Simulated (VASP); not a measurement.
**CaMg2: single point with LDA**

Crystal: CaMg2.

```
Ca Mg
1.0
     6.00455    0.00000    0.00000
    -3.00228    5.20010    0.00000
     0.00000    0.00000    5.53480
Ca Mg
2 4
Direct
  0.33333 0.66667 0.50000
  0.66186 0.32372 0.50000
  0.69154 0.00000 0.00000
  0.00000 0.69154 0.00000
  0.30846 0.30846 0.00000
  0.00000 0.00000 0.50000
```

| Property | Result |
| --- | --- |
| Program | VASP 6.6.1 |
| Task | single point |
| Functional | LDA |
| Potentials or basis | VASP PAW LDA potentials, release 64 (Ca_sv, Mg) |
| Cutoff | 520 eV |
| k mesh | 4 × 4 × 4 |
| Occupations | fermi-dirac, width 0.1 eV |
| Spin | no spin polarisation |

```
Pressure               : -2.2 GPa
Largest force          : 0.157 eV/Å
Band gap on the k mesh : zero (band 14 reaches 2.29 eV, above the bottom of band 15 at 1.84 eV)
```

Forces in eV/Å, atoms in the order of the input:
```
Ca   0.010 -0.083  0.000
Ca  -0.002  0.157  0.000
Mg   0.002 -0.013  0.000
Mg  -0.003 -0.020  0.000
Mg   0.000  0.000  0.000
Mg  -0.008 -0.041  0.000
```

Stress tensor (GPa, compression positive):
```
-2.12 -0.07  0.00
-0.07 -1.96  0.00
 0.00  0.00 -2.63
```

Levels at points of the mesh, in eV from the Fermi level:
```tsv
k point	band 12	band 13	band 14	band 15	band 16	band 17
(0.00, 0.00, 0.00)	-0.92	-0.78	-0.16	0.00	0.00	0.05
(0.50, 0.00, 0.00)	-1.40	-0.47	0.14	0.45	0.55	0.73
(0.00, 0.50, 0.00)	-1.40	-0.47	0.17	0.43	0.55	0.75
(0.50, 0.50, 0.00)	-1.39	-0.47	0.14	0.45	0.55	0.75
(0.00, 0.00, 0.50)	-0.17	-0.16	-0.12	0.16	0.30	0.35
(0.50, 0.00, 0.50)	-2.21	-1.19	-0.61	-0.23	0.18	1.41
(0.00, 0.50, 0.50)	-2.19	-1.19	-0.61	-0.26	0.17	1.35
(0.50, 0.50, 0.50)	-2.21	-1.19	-0.61	-0.25	0.20	1.41
```

It took 100 s on 1 thread of Intel(R) Xeon(R) Platinum 8259CL CPU @ 2.50GHz (Skylake/Cascade Lake), with other jobs on the host, peak memory 0.3 GiB.
